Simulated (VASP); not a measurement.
# Mg8HO8 (a cell with a defect) in VASP: single point with PBE+D3(BJ)

Aim: the single point of Mg8HO8 (a cell with a defect) with PBE+D3(BJ).

All numbers are computed with VASP 6.6.1; they aren't measurements. Logs are shortened: lines on timing, memory, paths and dates and some standing lists are left out, and cuts for length are marked.

## 1. The cell of the first run

The cell holds a defect, 17 atoms: a = 5.552 Å, b = 5.552 Å, c = 5.552 Å, α = 60.00°, β = 60.00°, γ = 60.00°.

## 2. Single point, PBE+D3(BJ)

INCAR

```
  PREC = Accurate
  ENCUT = 520
  EDIFF = 1E-6
  ISMEAR = 0
  SIGMA = 0.05
  LREAL = F
  LASPH = T
  NELM = 120
  ALGO = Normal
  ISIF = 2
  LWAVE = F
  LCHARG = F
  GGA = PE
  IVDW = 12
  NBANDS = 46
  NELECT = 64.0
  GGA_COMPAT = F
```

KPOINTS

```
Automatic mesh
0
Gamma
  3 3 3
```

POSCAR

```
Mg8HO8
1.0
    0.0000000000      3.9260000000      3.9260000000
    3.9260000000      0.0000000000      3.9260000000
    3.9260000000      3.9260000000      0.0000000000
Mg O H
8 8 1
Direct
   -0.0213573612     -0.0127799287      0.0175506877
    0.0013139328     -0.0038602904      0.5017632450
    0.0008963321      0.4923940397      0.0063438614
    0.0009006623      0.4924151808      0.5013464086
    0.5171119460     -0.0127826032      0.0175475038
    0.5170999745     -0.0127871880      0.4791162761
    0.5011743505      0.4965454661      0.0016366531
    0.5058653846      0.4924137799      0.5013483189
    0.2536134743      0.2441004840      0.2516295211
    0.2560753948      0.2318728986      0.7565028018
    0.2516611055      0.7478597809      0.2493457718
    0.2516584310      0.7478364748      0.7521237901
    0.7511835201      0.2441009934      0.2516313041
    0.7511758788      0.2441068518      0.7540663525
    0.7565092970      0.7305273816      0.2569792410
    0.7489140346      0.7478353286      0.7521216251
    0.3286519358      0.0140846918     -0.1708697147
```

Potentials or basis: VASP PAW PBE potentials, release 64 (Mg, O, H).

Started as:

```console
cat potpaw_PBE.64/Mg/POTCAR potpaw_PBE.64/O/POTCAR potpaw_PBE.64/H/POTCAR > POTCAR
mpirun -np 1 vasp_std > vasp.out
```

OUTCAR:

```text
PREC = Accurate
   ENCUT = 520
   EDIFF = 1E-6
   ISMEAR = 0
   LREAL = F
   LASPH = T
   NELM = 120
   ISIF = 2
   GGA = PE
   IVDW = 12
   NELECT = 64.0
 IVDW          = 12

 ion  position               nearest neighbor table
   1  0.979  0.987  0.018-  17 1.73  15 1.88  14 1.93  13 1.93  12 1.99  11 1.99  10 2.05   5 2.56
                             6 2.56   4 2.72   3 2.72   7 2.74   2 2.78   2 2.78   7 2.82   3 2.84
   2  0.001  0.996  0.502-   9 1.96  13 1.96  14 1.96  11 1.97  16 1.97  12 1.97   3 2.75   4 2.75
                             8 2.75   1 2.78   5 2.78   6 2.78   6 2.78   5 2.78   1 2.78   8 2.80
   3  0.001  0.492  0.006-  15 1.92   9 1.96  13 1.96  16 1.99  12 1.99  10 2.00   1 2.72   5 2.72
                             4 2.75   8 2.75   2 2.75   7 2.78   7 2.78   2 2.80   8 2.80   4 2.80
   4  0.001  0.492  0.501-  15 1.92   9 1.96  14 1.96  16 1.99  11 1.99  10 2.00   6 2.72   1 2.72
                             3 2.75   8 2.75   2 2.75   7 2.78   7 2.78   2 2.80   8 2.80   3 2.80
   5  0.517  0.987  0.018-  17 1.73  15 1.88  14 1.93   9 1.93  16 1.99  11 1.99  10 2.05   1 2.56
                             6 2.56   8 2.72   3 2.72   7 2.74   2 2.78   2 2.78   7 2.82   3 2.84
   6  0.517  0.987  0.479-  17 1.73  15 1.88  13 1.93   9 1.93  12 1.99  16 1.99  10 2.05   1 2.56
                             5 2.56   4 2.72   8 2.72   7 2.74   2 2.78   2 2.78   7 2.82   8 2.84
   7  0.501  0.497  0.002-  11 1.96  12 1.96  16 1.96  13 1.96   9 1.96  14 1.96   1 2.74   5 2.74
                             6 2.74   8 2.78   4 2.78   3 2.78   3 2.78   4 2.78   8 2.78   6 2.82
   8  0.506  0.492  0.501-  15 1.92  14 1.96  13 1.96  12 1.99  11 1.99  10 2.00   6 2.72   5 2.72
                             3 2.75   4 2.75   2 2.75   7 2.78   7 2.78   2 2.80   4 2.80   3 2.80
   9  0.254  0.244  0.252-   5 1.93   6 1.93   3 1.96   4 1.96   7 1.96   2 1.96
  10  0.256  0.232  0.757-  17 0.99   8 2.00   4 2.00   3 2.00   6 2.05   5 2.05   1 2.05
  11  0.252  0.748  0.249-   7 1.96   2 1.97   5 1.99   1 1.99   4 1.99   8 1.99
  12  0.252  0.748  0.752-   7 1.96   2 1.97   1 1.99   6 1.99   8 1.99   3 1.99
  13  0.751  0.244  0.252-   1 1.93   6 1.93   3 1.96   8 1.96   7 1.96   2 1.96
  14  0.751  0.244  0.754-   1 1.93   5 1.93   8 1.96   4 1.96   7 1.96   2 1.96
  15  0.757  0.731  0.257-   6 1.88   1 1.88   5 1.88   8 1.92   4 1.92   3 1.92
  16  0.749  0.748  0.752-   7 1.96   2 1.97   5 1.99   6 1.99   4 1.99   3 1.99
  17  0.329  0.014  0.829-  10 0.99   1 1.73   5 1.73   6 1.73

  LATTYP: Found a face centered cubic cell.
 ALAT       =     7.8520000000

  Lattice vectors:

 A1 = (   0.0000000000,   3.9260000000,   3.9260000000)
 A2 = (   3.9260000000,   0.0000000000,   3.9260000000)
 A3 = (   3.9260000000,   3.9260000000,   0.0000000000)

Analysis of symmetry for initial positions (statically):
=====================================================================
 Subroutine PRICEL returns:
 Original cell was already a primitive cell.

 Routine SETGRP: Setting up the symmetry group for a
 face centered cubic supercell.

 Subroutine GETGRP returns: Found  1 space group operations
 (whereof  1 operations were pure point group operations)
 out of a pool of 48 trial point group operations.

The static configuration has the point symmetry C_1 .

Analysis of symmetry for dynamics (positions and initial velocities):
=====================================================================
 Subroutine PRICEL returns:
 Original cell was already a primitive cell.

 Routine SETGRP: Setting up the symmetry group for a
 face centered cubic supercell.

 Subroutine GETGRP returns: Found  1 space group operations
 (whereof  1 operations were pure point group operations)
 out of a pool of 48 trial point group operations.

The dynamic configuration has the point symmetry C_1 .

 Subroutine INISYM returns: Found  1 space group operations
 (whereof  1 operations are pure point group operations),
 and found     1 'primitive' translations

----------------------------------------------------------------------------------------

                                     Primitive cell

  volume of cell :     121.0266

  direct lattice vectors                    reciprocal lattice vectors
     0.000000000  3.926000000  3.926000000    -0.127356088  0.127356088  0.127356088
     3.926000000  0.000000000  3.926000000     0.127356088 -0.127356088  0.127356088
     3.926000000  3.926000000  0.000000000     0.127356088  0.127356088 -0.127356088

  length of vectors
     5.552202446  5.552202446  5.552202446     0.220587214  0.220587214  0.220587214

[... 52 lines left out ...]
     0.042452029  0.042452029 -0.042452029     0.000000000  0.000000000  0.333333333

  Length of vectors
     0.073529071  0.073529071  0.073529071

  Shift w.r.t. Gamma in fractional coordinates (k-lattice)
     0.000000000  0.000000000  0.000000000

 Subroutine IBZKPT returns following result:
 ===========================================

 Found     14 irreducible k-points:

 Following reciprocal coordinates:
            Coordinates               Weight
  0.000000  0.000000  0.000000      1.000000
  0.333333  0.000000  0.000000      2.000000
  0.000000  0.333333  0.000000      2.000000
  0.000000  0.000000  0.333333      2.000000
  0.333333  0.333333  0.333333      2.000000
  0.333333  0.333333  0.000000      2.000000
  0.000000  0.333333  0.333333      2.000000
  0.333333  0.000000  0.333333      2.000000
 -0.333333  0.333333  0.000000      2.000000
  0.000000 -0.333333  0.333333      2.000000
  0.333333  0.000000 -0.333333      2.000000
  0.333333  0.333333 -0.333333      2.000000
 -0.333333  0.333333 -0.333333      2.000000
  0.333333 -0.333333 -0.333333      2.000000
   k-points           NKPTS =     14   k-points in BZ     NKDIM =     14   number of bands    NBANDS=     46
   number of dos      NEDOS =    301   number of ions     NIONS =     17
   total plane-waves  NPLWV =  74088
   dimension x,y,z NGX =    42 NGY =   42 NGZ =   42
   dimension x,y,z NGXF=    84 NGYF=   84 NGZF=   84
   ions per type =               8   8   1
   NGX,Y,Z   is equivalent  to a cutoff of  12.58, 12.58, 12.58 a.u.
   NGXF,Y,Z  is equivalent  to a cutoff of  25.15, 25.15, 25.15 a.u.
 SYSTEM =  unknown system
   PREC   = accura    normal or accurate (medium, high low for compatibility)
   ISTART =      0    job   : 0-new  1-cont  2-samecut
   ICHARG =      2    charge: 1-file 2-atom 10-const
   ISPIN  =      1    spin polarized calculation?
   LNONCOLLINEAR =      F non collinear calculations
   LSORBIT =      F    spin-orbit coupling
   LASPH  =      T    aspherical Exc in radial PAW
   ENCUT  =  520.0 eV  38.22 Ry    6.18 a.u.  10.32 10.32 10.32*2*pi/ulx,y,z
   NELM   =    120;   NELMIN=  2; NELMDL= -5     # of ELM steps
   EDIFF  = 0.1E-05   stopping-criterion for ELM
   LREAL  =      F    real-space projection
   EDIFFG = 0.1E-04   stopping-criterion for IOM
   NSW    =      0    number of steps for IOM
   IBRION =     -1    ionic relax: 0-MD 1-quasi-New 2-CG
   NFREE  =      0    steps in history (QN), initial steepest desc. (CG)
   ISIF   =      2    stress and relaxation
   ISYM   =      2    0-nonsym 1-usesym 2-fastsym
   POTIM  = 0.5000    time-step for ionic-motion
   TEBEG  =    0.0;   TEEND  =   0.0 temperature during run
   PSTRESS=    0.0 pullay stress
   NELECT =      64.0000    total number of electrons
   NUPDOWN=      -1.0000    fix difference up-down
   EMIN   =  10.00;   EMAX   =-10.00  energy-range for DOS
   EFERMI =   0.00;   METHOD = LEGACY
   ISMEAR =     0;   SIGMA  =   0.05  broadening in eV -4-tet -1-fermi 0-gaus
   EFERMI_NEDOS =   21; number of points for ismear=-14 and -15
   IALGO  =     38    algorithm
   IMIX   =      4    mixing-type and parameters
     AMIX     =   0.40;   BMIX     =  1.00
     AMIX_MAG =   1.60;   BMIX_MAG =  1.00
  volume/ion in A,a.u.               =       7.12        48.04
  Fermi-wavevector in a.u.,A,eV,Ry     =   1.323857  2.501728 23.845548  1.752598
  Thomas-Fermi vector in A             =   2.453435
   LORBIT       =      0    0 simple, 1 ext, 2 COOP (PROOUT), +10 PAW based schemes
   GGA     = PE    functional components
   LHFCALC =     F    Hartree Fock is set to
   AEXX    =    0.0000 exact exchange contribution
   IVDW    =    12    specifies the selected vdW correction
   LEPSILON=     F    determine dielectric tensor
   LRPA    =     F    only Hartree local field effects (RPA)
 non-spin polarized calculation
 Gauss-broadening in eV      SIGMA  =   0.05
  energy-cutoff  :      520.00
  volume of cell :      121.03
 maximum number of plane-waves:      3287
 NGX is ok and might be reduce to    42

 number of electron      64.0000002 magnetization

 Free energy of the ion-electron system (eV)
  ---------------------------------------------------
  ext. energy  EPLUGINS =         0.00000000
  ---------------------------------------------------
  free energy    TOTEN  =       -98.29676213 eV

  energy without entropy =      -98.29676213  energy(sigma->0) =      -98.29676213

 E-fermi :   5.4184     XC(G=0): -12.1082

 val. band max:        5.0942059554   @ k =   0.0000   0.0000   0.0000
 cond. band min:      10.7575605961   @ k =   0.0000   0.0000   0.0000
 fundamental gap:      5.6633546407
 Fermi energy:         5.4183825676

 k-point     1 :       0.0000    0.0000    0.0000
  band No.  band energies     occupation
      1     -15.7153      2.00000
      2     -12.8516      2.00000
      3     -11.4624      2.00000
      4     -11.3111      2.00000
      5     -11.2889      2.00000
      6     -11.2888      2.00000
[... 647 lines left out ...]
     43      17.6349      0.00000
     44      17.8130      0.00000
 [bands above 44 left out]

------------------------ aborting loop because EDIFF is reached ----------------------------------------

 Edisp (eV)   -6.05530

 E8    (eV) :    -2.3545

  FORCE on cell =-STRESS in cart. coord.  units (eV):
  Direction    XX          YY          ZZ          XY          YZ          ZX
  --------------------------------------------------------------------------------------
  -------------------------------------------------------------------------------------
  Total      33.45607    33.45716    33.45748     2.18300     2.18414    -2.18318
  in kB     442.89887   442.91329   442.91754    28.89899    28.91412   -28.90143
  external pressure =      442.91 kB  Pullay stress =        0.00 kB

 VOLUME and BASIS-vectors are now :
 -----------------------------------------------------------------------------
  energy-cutoff  :      520.00
  volume of cell :      121.03
      direct lattice vectors                 reciprocal lattice vectors
     0.000000000  3.926000000  3.926000000    -0.127356088  0.127356088  0.127356088
     3.926000000  0.000000000  3.926000000     0.127356088 -0.127356088  0.127356088
     3.926000000  3.926000000  0.000000000     0.127356088  0.127356088 -0.127356088

 POSITION                                       TOTAL-FORCE (eV/Angst)
 -----------------------------------------------------------------------------------
      3.94473      3.91105      7.71798         0.006144     -0.005600     -0.027529
      5.88077      1.97508      3.91600         0.003163     -0.002714      0.002640
      1.95804      0.02842      1.93666         0.014626      0.000114     -0.000212
      3.90151      1.97182      1.93676        -0.001148     -0.015085     -0.001732
      3.94471      2.09907      5.90600         0.006397      0.027800      0.005831
      5.75681      3.91114      5.90593        -0.027995     -0.006327      0.006269
[... 9 lines left out ...]
      5.88883      5.89307      5.87624         0.003467     -0.003811      0.003695
      3.31046      4.54545      1.34558        -0.062534      0.062615     -0.062680
 -----------------------------------------------------------------------------------
    total drift:                                0.000353     -0.000481      0.000400

  FREE ENERGIE OF THE ION-ELECTRON SYSTEM (eV)
  ---------------------------------------------------
  free  energy   TOTEN  =      -104.3520602663 eV

  energy  without entropy=     -104.3520602663  energy(sigma->0) =     -104.35206027
```

Wall time 2 min (1 thread of Intel Xeon 8481C, shared host); peak memory 0.3 GiB.

What came out:

* Free energy: -104.3521 eV
* Largest force: 0.108 eV/Å
* Dispersion energy per atom: -0.356 eV

Forces on the atoms (eV/Å):
```
Mg   0.006 -0.006 -0.028
Mg   0.003 -0.003  0.003
Mg   0.015  0.000  0.000
Mg  -0.001 -0.015 -0.002
Mg   0.006  0.028  0.006
Mg  -0.028 -0.006  0.006
Mg  -0.014  0.013 -0.013
Mg  -0.001  0.002  0.015
O    0.006 -0.005  0.002
O    0.062 -0.060  0.060
O    0.003 -0.003  0.003
O    0.003 -0.004  0.004
O    0.006 -0.002  0.005
O    0.001 -0.006  0.006
O   -0.008  0.008 -0.007
O    0.003 -0.004  0.004
H   -0.063  0.063 -0.063
```

Levels at points of the mesh, in eV from the Fermi level:
```csv
k point,band 30,band 31,band 32,band 33,band 34,band 35
"(0.00, 0.00, 0.00)",-0.37,-0.32,-0.32,5.34,7.38,8.79
```

Caveat: the k points lie up to 0.46 Å⁻¹ apart; the cell carries a net charge on a neutralising background, which shifts energy and pressure; the cell is charged against a uniform background, so pressure and absolute levels hang on convention.
